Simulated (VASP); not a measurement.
A run of VASP 6.6.1 is set up as follows.

File INCAR:

```
SYSTEM = Ta2Si
  PREC = Accurate
  ENCUT = 520
  EDIFF = 1E-6
  ISMEAR = 0
  SIGMA = 0.05
  LREAL = .FALSE.
  LASPH = .TRUE.
  NELM = 80
  ALGO = Fast
  ISIF = 2
  LWAVE = .FALSE.
  LCHARG = .TRUE.
  GGA = PS
  LELF = .TRUE.
  LVHAR = .TRUE.
  NBANDS = 20
```

KPOINTS

```
Automatic mesh
0
G
  10 10 10
  0 0 0
```

POSCAR

```
Ta2Si
1.0
    0.0000000000      2.9945438870      2.9945438870
    2.9945438870      0.0000000000      2.9945438870
    2.9945438870      2.9945438870      0.0000000000
Ta Si
2 1
Direct
    0.2500000000      0.2500000000      0.2500000000
    0.7633576269      0.7633576269      0.7366423731
    0.0000000000      0.0000000000      0.0000000000
```

Potentials or basis: VASP PAW PBE potentials, release 64 (Ta_pv, Si).

Run with:

```console
$ cat potpaw_PBE.64/Ta_pv/POTCAR potpaw_PBE.64/Si/POTCAR > POTCAR
$ mpirun -np 1 vasp_std > vasp.out
```

**Question.** What does it give for the largest force?

**Answer.** 0.660 eV/Å.

**Question.** Estimate the pressure.

**Answer.** 0.6 GPa.

**Question.** Estimate the band gap on the k mesh.

**Answer.** Zero (band 13 reaches 8.67 eV, above the bottom of band 14 at 5.90 eV).

Stress tensor (GPa, compression positive):
```
0.55 1.65 0.00
1.65 0.55 0.00
0.00 0.00 0.72
```

Caveat: the cell differs from its parent crystal (atom 2 (Ta) moved 0.08 Å along z); the PAW data sets were made with another functional, which shifts forces and pressure a little; spin-orbit coupling is left out, which moves the levels of the heavy elements.

Timing: the PBEsol single point behind this (3 atoms in its input) needed 96 s of wall time on one MPI rank of Intel Xeon 6975P-C (Granite Rapids). The host was shared with other jobs, which can slow a run.
